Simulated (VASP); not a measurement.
# HfSi (rocksalt type) (Fm-3m) in VASP: single point with PBE

Aim: the single point of HfSi (rocksalt type) with PBE.

All numbers are computed with VASP 6.6.1; they aren't measurements. Logs are shortened: lines on timing, memory, paths and dates and some standing lists are left out, and cuts for length are marked.

### Step 1. The cell of the first run

The structure is cubic, space group Fm-3m (No. 225). Conventional cell: a = 5.219 Å, b = 5.219 Å, c = 5.219 Å, α = 90.00°, β = 90.00°, γ = 90.00°. Within 3.4 Å of Hf (site symmetry m-3m) lie 6 Si at 2.61 Å. Within 3.4 Å of Si (site symmetry m-3m) lie 6 Hf at 2.61 Å.

### Step 2. Single point, PBE (17.77 Å³/atom)

INCAR reads:

```
SYSTEM = HfSi
ALGO = Normal ; EDIFF = 1E-6
ENCUT = 500 ; GGA = PE
GGA_COMPAT = .False. ; ISIF = 2
ISMEAR = -1 ; LASPH = .True.
LCHARG = .False. ; LREAL = .False.
LWAVE = .False. ; NBANDS = 14
NELM = 120 ; PREC = Accurate
SIGMA = 0.1
```

KPOINTS reads:

```
k-points
0
Gamma
  13 13 13
  0 0 0
```

POSCAR reads:

```
HfSi
1.0
    0.0000000000      2.6093524711      2.6093524711
    2.6093524711      0.0000000000      2.6093524711
    2.6093524711      2.6093524711      0.0000000000
Hf Si
1 1
Direct
    0.0000000000      0.0000000000      0.0000000000
    0.5000000000      0.5000000000      0.5000000000
```

Potentials or basis: VASP PAW PBE potentials, release 64 (Hf_pv, Si).

Run with:

```bash
$ cat potpaw_PBE.64/Hf_pv/POTCAR potpaw_PBE.64/Si/POTCAR > POTCAR
$ mpirun -np 1 vasp_std > vasp.out
```

OUTCAR:

```text
SYSTEM = HfSi
   EDIFF = 1E-6
   ENCUT = 500
   GGA = PE
   ISIF = 2
   ISMEAR = -1
   LASPH = .True.
   LREAL = .False.
   NELM = 120
   PREC = Accurate

 ion  position               nearest neighbor table
   1  0.000  0.000  0.000-   2 2.61   2 2.61   2 2.61   2 2.61   2 2.61   2 2.61
   2  0.500  0.500  0.500-   1 2.61   1 2.61   1 2.61   1 2.61   1 2.61   1 2.61

  LATTYP: Found a face centered cubic cell.
 ALAT       =     5.2187049422

  Lattice vectors:

 A1 = (   0.0000000000,   2.6093524711,   2.6093524711)
 A2 = (   2.6093524711,   0.0000000000,   2.6093524711)
 A3 = (   2.6093524711,   2.6093524711,   0.0000000000)

Analysis of symmetry for initial positions (statically):
=====================================================================
 Subroutine PRICEL returns:
 Original cell was already a primitive cell.

 Routine SETGRP: Setting up the symmetry group for a
 face centered cubic supercell.

 Subroutine GETGRP returns: Found 48 space group operations
 (whereof 48 operations were pure point group operations)
 out of a pool of 48 trial point group operations.

The static configuration has the point symmetry O_h .

Analysis of symmetry for dynamics (positions and initial velocities):
=====================================================================
 Subroutine PRICEL returns:
 Original cell was already a primitive cell.

 Routine SETGRP: Setting up the symmetry group for a
 face centered cubic supercell.

 Subroutine GETGRP returns: Found 48 space group operations
 (whereof 48 operations were pure point group operations)
 out of a pool of 48 trial point group operations.

The dynamic configuration has the point symmetry O_h .

 Subroutine INISYM returns: Found 48 space group operations
 (whereof 48 operations are pure point group operations),
 and found     1 'primitive' translations

----------------------------------------------------------------------------------------

                                     Primitive cell

  volume of cell :      35.5327

  direct lattice vectors                    reciprocal lattice vectors
     0.000000000  2.609352471  2.609352471    -0.191618421  0.191618421  0.191618421
     2.609352471  0.000000000  2.609352471     0.191618421 -0.191618421  0.191618421
     2.609352471  2.609352471  0.000000000     0.191618421  0.191618421 -0.191618421

  length of vectors
     3.690181654  3.690181654  3.690181654     0.331892841  0.331892841  0.331892841

  position of ions in fractional coordinates (direct lattice)
[... 83 lines left out ...]
   IBRION =     -1    ionic relax: 0-MD 1-quasi-New 2-CG
   NFREE  =      0    steps in history (QN), initial steepest desc. (CG)
   ISIF   =      2    stress and relaxation
   ISYM   =      2    0-nonsym 1-usesym 2-fastsym
   POTIM  = 0.5000    time-step for ionic-motion
   TEBEG  =    0.0;   TEEND  =   0.0 temperature during run
   PSTRESS=    0.0 pullay stress
   NELECT =      14.0000    total number of electrons
   NUPDOWN=      -1.0000    fix difference up-down
   EMIN   =  10.00;   EMAX   =-10.00  energy-range for DOS
   EFERMI =   0.00;   METHOD = LEGACY
   ISMEAR =    -1;   SIGMA  =   0.10  broadening in eV -4-tet -1-fermi 0-gaus
   EFERMI_NEDOS =   21; number of points for ismear=-14 and -15
   IALGO  =     38    algorithm
   IMIX   =      4    mixing-type and parameters
     AMIX     =   0.40;   BMIX     =  1.00
     AMIX_MAG =   1.60;   BMIX_MAG =  1.00
  volume/ion in A,a.u.               =      17.77       119.89
  Fermi-wavevector in a.u.,A,eV,Ry     =   1.200166  2.267985 19.597820  1.440399
  Thomas-Fermi vector in A             =   2.336010
   LORBIT       =      0    0 simple, 1 ext, 2 COOP (PROOUT), +10 PAW based schemes
   GGA     = PE    functional components
   LHFCALC =     F    Hartree Fock is set to
   AEXX    =    0.0000 exact exchange contribution
   IVDW    =     0    specifies the selected vdW correction
   LEPSILON=     F    determine dielectric tensor
   LRPA    =     F    only Hartree local field effects (RPA)
 non-spin polarized calculation
  energy-cutoff  :      500.00
  volume of cell :       35.53
 maximum number of plane-waves:       918
   NGX = 13   NGY = 13   NGZ = 13

 number of electron      13.9999998 magnetization

 Free energy of the ion-electron system (eV)
  ---------------------------------------------------
  ext. energy  EPLUGINS =         0.00000000
  ---------------------------------------------------
  free energy    TOTEN  =       -16.38914096 eV

  energy without entropy =      -16.37074695  energy(sigma->0) =      -16.37994396

 E-fermi :   6.7173     XC(G=0): -11.3076

 val. band max:        6.6664433159   @ k =   0.0769   0.0769   0.0000
 cond. band min:       6.7288368638   @ k =  -0.4615   0.4615   0.0000
 fundamental gap:      0.0623935479
 Fermi energy:         6.7173214161

 k-point     1 :       0.0000    0.0000    0.0000
  band No.  band energies     occupation
      1     -23.6512      2.00000
      2     -23.6512      2.00000
      3     -23.6512      2.00000
      4      -3.9492      2.00000
      5       6.8322      0.48147
      6       6.8322      0.48147
      7       6.8322      0.48146
      8       7.6696      0.00015
      9       7.6696      0.00015
     10       9.3551      0.00000
     11       9.3551      0.00000
     12       9.3551      0.00000
     13      15.1486      0.00000
     14      15.5377      0.00000
[... 377 lines left out ...]
      1     -23.8385      2.00000
      2     -23.7008      2.00000
      3     -23.6900      2.00000
      4      -0.9016      2.00000
      5       2.0420      2.00000
      6       4.2959      2.00000
      7       4.9513      2.00000
      8       8.4457      0.00000
      9      10.2123      0.00000
     10      10.6401      0.00000
     11      12.7737      0.00000
     12      12.8920      0.00000
     13      14.9253      0.00000
     14      17.1848      0.00000

 [... further k-points ...]
[... 5 lines left out ...]
  --------------------------------------------------------------------------------------
  -------------------------------------------------------------------------------------
  Total        2.3645469      2.3645469      2.3645469      0.0000000     -0.0000000      0.0000000
  in kB      106.6179393    106.6179393    106.6179393      0.0000000     -0.0000000      0.0000000
  external PRESSURE =     106.6179393 kB  Pullay stress =       0.0000000 kB

 VOLUME and BASIS-vectors are now :
 -----------------------------------------------------------------------------
  energy-cutoff  :      500.00
  volume of cell :       35.53
      direct lattice vectors                 reciprocal lattice vectors
     0.000000000  2.609352471  2.609352471    -0.191618421  0.191618421  0.191618421
     2.609352471  0.000000000  2.609352471     0.191618421 -0.191618421  0.191618421
     2.609352471  2.609352471  0.000000000     0.191618421  0.191618421 -0.191618421

 POSITION                                       TOTAL-FORCE (eV/Angst)
 -----------------------------------------------------------------------------------
      0.00000      0.00000      0.00000         0.000000     -0.000000     -0.000000
      2.60935      2.60935      2.60935         0.000000      0.000000      0.000000
 -----------------------------------------------------------------------------------
    total drift:                               -0.000000      0.000000      0.000000

  FREE ENERGIE OF THE ION-ELECTRON SYSTEM (eV)
  ---------------------------------------------------
  free  energy   TOTEN  =       -16.3891409647 eV

  energy  without entropy=      -16.3707469459  energy(sigma->0) =      -16.37994396
```

stdout:

```text
POSCAR found type information on POSCAR HfSi
 POSCAR found :  2 types and       2 ions
 scaLAPACK will be used
 LDA part: xc-table for (Slater+PW92), standard interpolation
 POSCAR, INCAR and KPOINTS ok, starting setup
 FFT: planning ... GRIDC
 FFT: planning ... GRID_SOFT
 FFT: planning ... GRID
 WAVECAR not read
 entering main loop
```

Run time: 33 s. Hardware: 1 thread of Intel Xeon 8481C, shared host; peak memory 0.18 GiB.

Results:

- Free energy: -16.3891 eV
- Pressure: 10.7 GPa
- Band gap on the k mesh: zero (bands 7 and 8 overlap by 0.48 eV)

Caveat: the cell stands under pressure; spin-orbit coupling is left out, which moves the levels of the heavy elements.

The gap in the log of VASP goes by the Fermi energy; the results here count the filled bands.